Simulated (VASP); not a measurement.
# CdS (P6_3mc) in VASP: elastic constants with PBEsol

Aim: the elastic constants of CdS with PBEsol.

All numbers are computed with VASP 6.6.1; they aren't measurements. Logs are shortened: lines on timing, memory, paths and dates and some standing lists are left out, and cuts for length are marked.

## (1) The cell of the first run

It takes space group P6_3mc (No. 186, hexagonal). The conventional cell has a = 3.953 Å, b = 3.953 Å, c = 6.458 Å, α = 90.00°, β = 90.00°, γ = 120.00°. Within 3.2 Å of Cd (site symmetry 3m) lie 4 S at 2.42 Å. Within 3.2 Å of S (site symmetry 3m) lie 4 Cd at 2.42 Å.

## (2) Elastic constants, PBEsol

INCAR

```
  ALGO = Normal
  EDIFF = 1E-8
  ENCUT = 600
  GGA = PS
  IBRION = 6
  ISIF = 3
  ISMEAR = 0
  LASPH = T
  LCHARG = F
  LREAL = F
  LWAVE = F
  NBANDS = 26
  NELM = 80
  NFREE = 2
  NSW = 1
  POTIM = 0.015
  PREC = Accurate
  SIGMA = 0.01
```

KPOINTS

```
k-points
0
Gamma
  6 6 4
```

POSCAR

```
CdS
1.0
    3.9526652498      0.0000000000      0.0000000000
   -1.9763326249      3.4231085190      0.0000000000
    0.0000000000      0.0000000000      6.4575217646
Cd S
2 2
Direct
    0.3333333333      0.6666666667     -0.0000380613
    0.6666666667      0.3333333333      0.4999619387
    0.3333333333      0.6666666667      0.3750380613
    0.6666666667      0.3333333333      0.8750380613
```

Potentials or basis: VASP PAW PBE potentials, release 64 (Cd, S).

Command:

```sh
$ cat potpaw_PBE.64/Cd/POTCAR potpaw_PBE.64/S/POTCAR > POTCAR
$ mpirun -np 1 vasp_std > vasp.out
```

OUTCAR:

```text
EDIFF = 1E-8
   ENCUT = 600
   GGA = PS
   IBRION = 6
   ISIF = 3
   ISMEAR = 0
   LASPH = T
   LREAL = F
   NELM = 80
   NFREE = 2
   NSW = 1
   POTIM = 0.015
   PREC = Accurate

 ion  position               nearest neighbor table
   1  0.333  0.667  1.000-   4 2.42   4 2.42   4 2.42   3 2.42
   2  0.667  0.333  0.500-   3 2.42   3 2.42   3 2.42   4 2.42
   3  0.333  0.667  0.375-   2 2.42   2 2.42   2 2.42   1 2.42
   4  0.667  0.333  0.875-   1 2.42   1 2.42   1 2.42   2 2.42

  LATTYP: Found a hexagonal cell.
 ALAT       =     3.9526652498
 C/A-ratio  =     1.6337132938

  Lattice vectors:

 A1 = (   3.9526652498,   0.0000000000,   0.0000000000)
 A2 = (  -1.9763326249,   3.4231085190,   0.0000000000)
 A3 = (   0.0000000000,   0.0000000000,   6.4575217646)

Analysis of symmetry for initial positions (statically):
=====================================================================
 Subroutine PRICEL returns:
 Original cell was already a primitive cell.

 Routine SETGRP: Setting up the symmetry group for a
 hexagonal supercell.

 Subroutine GETGRP returns: Found 12 space group operations
 (whereof  6 operations were pure point group operations)
 out of a pool of 24 trial point group operations.

The static configuration has the point symmetry C_3v.
 The point group associated with its full space group is C_6v.

Analysis of symmetry for dynamics (positions and initial velocities):
=====================================================================
 Subroutine PRICEL returns:
 Original cell was already a primitive cell.

 Routine SETGRP: Setting up the symmetry group for a
 hexagonal supercell.

 Subroutine GETGRP returns: Found 12 space group operations
 (whereof  6 operations were pure point group operations)
 out of a pool of 24 trial point group operations.

The dynamic configuration has the point symmetry C_3v.
 The point group associated with its full space group is C_6v.

 Subroutine INISYM returns: Found 12 space group operations
 (whereof  6 operations are pure point group operations),
 and found     1 'primitive' translations

----------------------------------------------------------------------------------------

                                     Primitive cell

  volume of cell :      87.3729

  direct lattice vectors                    reciprocal lattice vectors
     3.952665250  0.000000000  0.000000000     0.252993850  0.146066068  0.000000000
    -1.976332625  3.423108519  0.000000000     0.000000000  0.292132135  0.000000000
     0.000000000  0.000000000  6.457521765     0.000000000  0.000000000  0.154858170

  length of vectors
     3.952665250  3.952665250  6.457521765     0.292132135  0.292132135  0.154858170

  position of ions in fractional coordinates (direct lattice)
     0.333333333  0.666666667  0.999961939
     0.666666667  0.333333333  0.499961939
     0.333333333  0.666666667  0.375038061
     0.666666667  0.333333333  0.875038061

  ion indices of the primitive-cell ions
   primitive index   ion index
                 1           1
                 2           2
                 3           3
                 4           4

----------------------------------------------------------------------------------------

 KPOINTS: k-points

Automatic generation of k-mesh.
 Grid dimensions read from file:
 generate k-points for:    6    6    4

 Generating k-lattice:

  Cartesian coordinates                     Fractional coordinates (reciprocal lattice)
     0.042165642  0.024344345  0.000000000     0.166666667 -0.000000000  0.000000000
     0.000000000  0.048688689  0.000000000     0.000000000  0.166666667  0.000000000
     0.000000000  0.000000000  0.038714542     0.000000000  0.000000000  0.250000000

  Length of vectors
     0.048688689  0.048688689  0.038714542

  Shift w.r.t. Gamma in fractional coordinates (k-lattice)
     0.000000000  0.000000000  0.000000000

 Subroutine IBZKPT returns following result:
 ===========================================

 Found     21 irreducible k-points:

[... 48 lines left out ...]
   ISYM   =      2    0-nonsym 1-usesym 2-fastsym
   POTIM  = 0.0150    time-step for ionic-motion
   TEBEG  =    0.0;   TEEND  =   0.0 temperature during run
   PSTRESS=    0.0 pullay stress
   NELECT =      36.0000    total number of electrons
   NUPDOWN=      -1.0000    fix difference up-down
   EMIN   =  10.00;   EMAX   =-10.00  energy-range for DOS
   EFERMI =   0.00;   METHOD = LEGACY
   ISMEAR =     0;   SIGMA  =   0.01  broadening in eV -4-tet -1-fermi 0-gaus
   EFERMI_NEDOS =   21; number of points for ismear=-14 and -15
   IALGO  =     38    algorithm
   IMIX   =      4    mixing-type and parameters
     AMIX     =   0.40;   BMIX     =  1.00
     AMIX_MAG =   1.60;   BMIX_MAG =  1.00
  volume/ion in A,a.u.               =      21.84       147.41
  Fermi-wavevector in a.u.,A,eV,Ry     =   1.218195  2.302055 20.191032  1.483999
  Thomas-Fermi vector in A             =   2.353490
   LORBIT       =      0    0 simple, 1 ext, 2 COOP (PROOUT), +10 PAW based schemes
   GGA     = PS    functional components
   LHFCALC =     F    Hartree Fock is set to
   AEXX    =    0.0000 exact exchange contribution
   IVDW    =     0    specifies the selected vdW correction
   LEPSILON=     F    determine dielectric tensor
   LRPA    =     F    only Hartree local field effects (RPA)
 finite differences with symmetry
 non-spin polarized calculation
 Gauss-broadening in eV      SIGMA  =   0.01
  energy-cutoff  :      600.00
  volume of cell :       87.37
 maximum number of plane-waves:      2952
 NGX is ok and might be reduce to    32
   NGX = 15   NGY = 15   NGZ = 25

--------------------------------------- Ionic step        1  -------------------------------------------

 number of electron      36.0000000 magnetization

 Free energy of the ion-electron system (eV)
  ---------------------------------------------------
  ext. energy  EPLUGINS =         0.00000000
  ---------------------------------------------------
  free energy    TOTEN  =       -13.27197778 eV

  energy without entropy =      -13.27197778  energy(sigma->0) =      -13.27197778

------------------------ aborting loop because EDIFF is reached ----------------------------------------

  FORCE on cell =-STRESS in cart. coord.  units (eV):
  Direction    XX          YY          ZZ          XY          YZ          ZX
  --------------------------------------------------------------------------------------
  -------------------------------------------------------------------------------------
  Total        5.7983179      5.7983179      5.8079057      0.0000000     -0.0000000      0.0000000
  in kB      106.3251547    106.3251547    106.5009687      0.0000000     -0.0000000      0.0000000
  external PRESSURE =     106.3837594 kB  Pullay stress =       0.0000000 kB
[... 95 lines left out ...]
  FREE ENERGIE OF THE ION-ELECTRON SYSTEM (eV)
  ---------------------------------------------------
  free  energy   TOTEN  =       -13.1726787669 eV

  energy  without entropy=      -13.1726787669  energy(sigma->0) =      -13.17267877

 E-fermi :   2.6614     XC(G=0): -10.0556

 val. band max:        2.5503126188   @ k =   0.0000   0.0000   0.0000
 cond. band min:       3.9619700689   @ k =   0.0000   0.0000   0.0000
 fundamental gap:      1.4116574500
 Fermi energy:         2.6614016492

 k-point     1 :       0.0000    0.0000    0.0000
  band No.  band energies     occupation
      1     -10.8312      2.00000
      2     -10.2178      2.00000
      3      -5.8346      2.00000
      4      -5.7891      2.00000
      5      -5.7891      2.00000
      6      -5.6591      2.00000
[... 598 lines left out ...]
     25      11.7971      0.00000
     26      11.7971      0.00000

[... ionic steps 4 to 18 ...]

--------------------------------------- Ionic step       19  -------------------------------------------

 number of electron      36.0000000 magnetization

------------------------ aborting loop because EDIFF is reached ----------------------------------------
[... 71 lines left out ...]
--------------------------------------- Ionic step       21  -------------------------------------------

 number of electron      35.9999999 magnetization

 Free energy of the ion-electron system (eV)
  ---------------------------------------------------
  ext. energy  EPLUGINS =         0.00000000
  ---------------------------------------------------
  free energy    TOTEN  =       -13.27072612 eV

  energy without entropy =      -13.27072612  energy(sigma->0) =      -13.27072612

 E-fermi :   2.4655     XC(G=0):  -9.9826

 val. band max:        2.4135510033   @ k =   0.0000   0.0000   0.0000
 cond. band min:       3.7638270584   @ k =   0.0000   0.0000   0.0000
 fundamental gap:      1.3502760551
 Fermi energy:         2.4655045275

 k-point     1 :       0.0000    0.0000    0.0000
  band No.  band energies     occupation
      1     -10.8677      2.00000
      2     -10.2867      2.00000
      3      -5.9020      2.00000
      4      -5.8682      2.00000
      5      -5.8682      2.00000
      6      -5.7460      2.00000
[... 716 lines left out ...]
  FREE ENERGIE OF THE ION-ELECTRON SYSTEM (eV)
  ---------------------------------------------------
  free  energy   TOTEN  =       -13.2707261232 eV

  energy  without entropy=      -13.2707261232  energy(sigma->0) =      -13.27072612

 INTERNAL STRAIN TENSORS FROM STRAINED CELLS
 ============================================

 INTERNAL STRAIN TENSOR FOR ION    1 for displacements in x,y,z  (eV/Angst):
          X           Y           Z          XY          YZ          ZX
  --------------------------------------------------------------------------------
  x     0.00000     0.00000     0.00000   -10.26628    -0.00000    -7.31936
  y   -10.29586    10.31103    -0.00000     0.00008    -7.31741    -0.00004
  z    -7.35861    -7.36262    14.21583     0.00015     0.00570    -0.00000

 INTERNAL STRAIN TENSORS FROM DISPLACED ATOMS
 ============================================

 INTERNAL STRAIN TENSOR FOR ION    1 for displacements in x,y,z  (eV/Angst):
          X           Y           Z          XY          YZ          ZX
  --------------------------------------------------------------------------------
  x     0.00000     0.00000     0.00000   -10.26893     0.00000    -7.32670
  y   -10.26893    10.26893     0.00000    -0.00000    -7.32670     0.00000
  z    -7.33443    -7.33443    14.16252     0.00000     0.00000     0.00000

 INTERNAL STRAIN TENSOR FOR ION    4 for displacements in x,y,z  (eV/Angst):
          X           Y           Z          XY          YZ          ZX
  --------------------------------------------------------------------------------
  x     0.00000     0.00000     0.00000    11.59445    -0.00000     7.31675
  y    11.59445   -11.59445     0.00000     0.00000     7.31675    -0.00000
  z     7.33843     7.33843   -14.15755     0.00000     0.00000     0.00000

 Eigenvectors and eigenvalues of the dynamical matrix
 ----------------------------------------------------

   1 f  =   10.714055 THz    67.318392 2PiTHz  357.382401 cm-1    44.309750 meV
             X         Y         Z           dx          dy          dz
     -0.000000  2.282072  6.457276     0.000000    0.000000    0.168711
      1.976333  1.141036  3.228515    -0.000000   -0.000000   -0.168711
     -0.000000  2.282072  2.421816     0.000000    0.000000   -0.686685
      1.976333  1.141036  5.650577    -0.000000   -0.000000    0.686685
[... 71 lines left out ...]
  12 f/i=    0.263233 THz     1.653940 2PiTHz    8.780499 cm-1     1.088643 meV
             X         Y         Z           dx          dy          dz
     -0.000000  2.282072  6.457276    -0.007217   -0.633508   -0.000000
      1.976333  1.141036  3.228515     0.007217    0.633508   -0.000000
     -0.000000  2.282072  2.421816     0.003577    0.314010   -0.000000
      1.976333  1.141036  5.650577    -0.003577   -0.314010   -0.000000

--------------------------------------------------------------------------------------------------------

 ELASTIC MODULI CONTR FROM IONIC RELAXATION (kBar)
 Direction    XX          YY          ZZ          XY          YZ          ZX
 --------------------------------------------------------------------------------
 XX        -764.3077    258.1348    488.4820      0.0000      0.0000      0.0000
 YY         258.1348   -764.3077    488.4820     -0.0000     -0.0000     -0.0000
 ZZ         488.4820    488.4820   -942.8186     -0.0000      0.0000     -0.0000
 XY           0.0000     -0.0000     -0.0000   -511.2212      0.0000     -0.0000
 YZ           0.0000     -0.0000      0.0000      0.0000   -245.6428      0.0000
 ZX           0.0000     -0.0000     -0.0000     -0.0000      0.0000   -245.6428
 --------------------------------------------------------------------------------

 TOTAL ELASTIC MODULI (kBar)
 Direction    XX          YY          ZZ          XY          YZ          ZX
 --------------------------------------------------------------------------------
 XX        1078.3140    908.9245    874.1017      0.0000      0.0000      0.0000
 YY         908.9245   1078.3140    874.1017     -0.0000     -0.0000     -0.0000
 ZZ         874.1017    874.1017   1202.4415     -0.0000      0.0000     -0.0000
 XY           0.0000     -0.0000     -0.0000     84.6948      0.0000     -0.0000
 YZ           0.0000     -0.0000      0.0000      0.0000     66.7308      0.0000
 ZX           0.0000     -0.0000     -0.0000     -0.0000      0.0000     66.7308
 --------------------------------------------------------------------------------
```

Run time: 12 min. Hardware: 1 thread of Intel Xeon 6975P-C (Granite Rapids), shared host; peak memory 0.44 GiB.

What came out:

- Voigt bulk modulus: 107 GPa
- Highest phonon frequency at Γ, LO-TO splitting left out: 357 cm⁻¹

Phonon frequencies in cm⁻¹ (negative: imaginary):
| q point | frequencies |
| --- | --- |
| (0.000, 0.000, 0.000) | -9 -9 0 0 0 149 292 295 295 312 312 357 |

Elastic tensor in Voigt notation (GPa, in the Cartesian axes of the cell as first typed):
```
118 102  98   0   0   0
102 118  98   0   0   0
 98  98 131   0   0   0
  0   0   0   7   0   0
  0   0   0   0   7   0
  0   0   0   0   0   8
```

Clamped-ion elastic tensor (GPa):
```
195  76  49   0   0   0
 76 195  49   0   0   0
 49  49 225   0   0   0
  0   0   0  31   0   0
  0   0   0   0  31   0
  0   0   0   0   0  60
```

Pressure term: the cell is under a pressure of 10.6 GPa, the mean of the first three numbers on the first "in kB" line of OUTCAR. VASP's IBRION = 6 tables leave the pressure out of the nine constants of the upper-left block (C11, C12, …, C33). This is a convention, and it matters only for a stressed cell: the moduli and the test of stability need the slopes of stress against strain, which include it. So 10.6 GPa was added to those nine, and the others, such as C44, are unchanged. That makes C11 118 GPa in place of 108, and the Voigt bulk modulus 107 GPa in place of 96. The table in the OUTCAR excerpt is as VASP printed it.

Caveat: the cell is under stress, which shifts elastic constants; the PAW data sets were made with another functional, which shifts forces and pressure a little.
